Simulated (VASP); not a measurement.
Write the native input for VASP 6.6.1 that does the following.

```
Task                   : single point
Functional             : PBEsol
Dispersion             : D3(BJ)
Potentials or basis    : VASP PAW PBE potentials, release 64 (Zr_sv)
Cutoff                 : 400 eV
k mesh                 : 12 × 12 × 1
Occupations            : methfessel-paxton, width 0.1 eV
Spin                   : no spin polarisation
Dipole correction      : yes
Further INCAR settings : ALGO = Normal; EDIFF = 1e-06; NBANDS = 32; NELMDL = -8
```

The structure of Zr lies in POSCAR:

```
Zr
1.0
    3.2404358845      0.0000000000      0.0000000000
   -1.6202179422      2.8062997953      0.0000000000
    0.0000000000      0.0000000000     27.8047234348
Zr
4
Direct
    0.6666666667      0.3333333333      0.2517557859
    0.3333333333      0.6666666667      0.3362432937
    0.6666666667      0.3333333333      0.4279883441
    0.3333333333      0.6666666667      0.5150619381
```

The input as run:

INCAR

```
SYSTEM = Zr
PREC = Accurate
ENCUT = 400
EDIFF = 1E-6
ISMEAR = 1
SIGMA = 0.1
LREAL = .False.
LASPH = .True.
NELM = 120
ALGO = Normal
ISIF = 2
LWAVE = .False.
LCHARG = .False.
LDIPOL = .True.
IDIPOL = 3
DIPOL = 0.5 0.5 0.383
GGA = PS
IVDW = 12
NBANDS = 32
GGA_COMPAT = .False.
NELMDL = -8
```

KPOINTS

```
regular mesh
0
Gamma
  12 12 1
  0 0 0
```

Potentials or basis: VASP PAW PBE potentials, release 64 (Zr_sv).

Run with:

```console
$ cat potpaw_PBE.64/Zr_sv/POTCAR > POTCAR
$ mpirun -np 1 vasp_std > vasp.out
```

Results of the run:

| Quantity | Value |
| --- | --- |
| Largest force | 0.419 eV/Å |
| Band gap on the k mesh | zero (bands 24 and 25 overlap by 1.06 eV) |
| Dispersion energy per atom | -0.418 eV |

Caveat: the PAW data sets were made with another functional, which shifts forces and pressure a little.

It took 6.3 min on 1 thread of AMD EPYC (Zen 3), with other jobs on the host, peak memory 0.31 GiB.
